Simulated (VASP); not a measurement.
Si3Ge: relaxation of cell and atoms with PBE

Si3Ge:

```
Si Ge
1.0
     3.79229    2.34722    3.18067
    -3.87914    2.27003    3.34170
    -0.11028   -4.52026    3.19257
Si Ge
6 2
Direct
  0.60478 0.12580 0.66067
  0.37764 0.38973 0.86586
  0.88312 0.37211 0.38111
  0.39926 0.86278 0.38491
  0.14045 0.62052 0.63615
  0.59891 0.61819 0.09784
  0.87498 0.86072 0.87016
  0.12087 0.15015 0.10330
```

* Program: VASP 6.6.1
* Task: relaxation of cell and atoms
* Functional: PBE
* Potentials or basis: VASP PAW PBE potentials, release 64 (Si, Ge_d)
* Cutoff: 600 eV
* k mesh: 3 × 3 × 3
* Occupations: gaussian, width 0.1 eV
* Spin: no spin polarisation
* Dipole correction: no
* Further INCAR settings: ALGO = Normal; EDIFF = 1e-07; IBRION = 2; EDIFFG = -0.025; NSW = 80; ISIF = 3

```json
{
  "Energy gained by relaxing": "173.7 meV/atom",
  "Ionic steps": "14",
  "Pressure after relaxing": "-0.1 GPa",
  "Largest force after relaxing": "0.025 eV/Å",
  "Band gap on the k mesh": "0.43 eV"
}
```

Forces on the atoms (eV/Å):
```
Si  -0.009 -0.001 -0.004
Si  -0.004 -0.020  0.000
Si  -0.003 -0.003  0.009
Si   0.004 -0.012  0.007
Si   0.003  0.013 -0.007
Si   0.011  0.005 -0.009
Ge  -0.005 -0.006  0.007
Ge   0.004  0.024 -0.003
```

Stress tensor (GPa, compression positive):
```
-0.02 -0.01  0.00
-0.01 -0.14 -0.03
 0.00 -0.03 -0.11
```

The path:
```tsv
step	energy change (eV)	largest force (eV/Å)	pressure (GPa)	volume (Å³)
1	0.0000	3.2847	1.44	169.54
2	-1.1154	1.4763	-2.03	174.14
3	-1.1156	1.4721	-2.04	174.19
4	-1.3394	0.5564	0.51	168.31
5	-1.3497	0.5714	-0.01	169.29
6	-1.3763	0.2165	0.10	169.05
7	-1.3780	0.1675	0.14	168.97
8	-1.3820	0.1105	-0.04	169.37
9	-1.3820	0.1069	-0.04	169.35
10	-1.3843	0.0863	-0.05	169.38
11	-1.3854	0.1489	-0.06	169.41
12	-1.3873	0.1043	0.01	169.27
13	-1.3891	0.0404	0.17	168.95
14	-1.3894	0.0246	-0.09	169.53
```

Final structure:
```yaml
crystal:
  lattice:
    - [3.91351, 2.26125, 3.19379]
    - [-3.91399, 2.26064, 3.19317]
    - [-0.00123, -4.52172, 3.19264]
  atoms:
    - { symbol: Si, position: [0.62241, 0.12778, 0.62195] }
    - { symbol: Si, position: [0.37833, 0.37777, 0.87172] }
    - { symbol: Si, position: [0.87172, 0.37805, 0.37790] }
    - { symbol: Si, position: [0.37761, 0.87210, 0.37786] }
    - { symbol: Si, position: [0.12817, 0.62191, 0.62222] }
    - { symbol: Si, position: [0.62181, 0.62240, 0.12817] }
    - { symbol: Ge, position: [0.87191, 0.87146, 0.87180] }
    - { symbol: Ge, position: [0.12804, 0.12853, 0.12837] }
```

Levels at points of the mesh, in eV from the valence-band top:
```tsv
k point	band 22	band 23	band 24	band 25	band 26	band 27	band 28	band 29	band 30	band 31
(0.00, 0.00, 0.00)	-2.81	-2.78	-0.03	-0.02	0.00	0.43	0.48	0.90	0.91	0.95
```

Wall time 15 min on 1 thread of Intel(R) Xeon(R) 6975P-C (Granite Rapids), with other jobs on the host, peak memory 0.37 GiB.

A k mesh can miss the band edges.
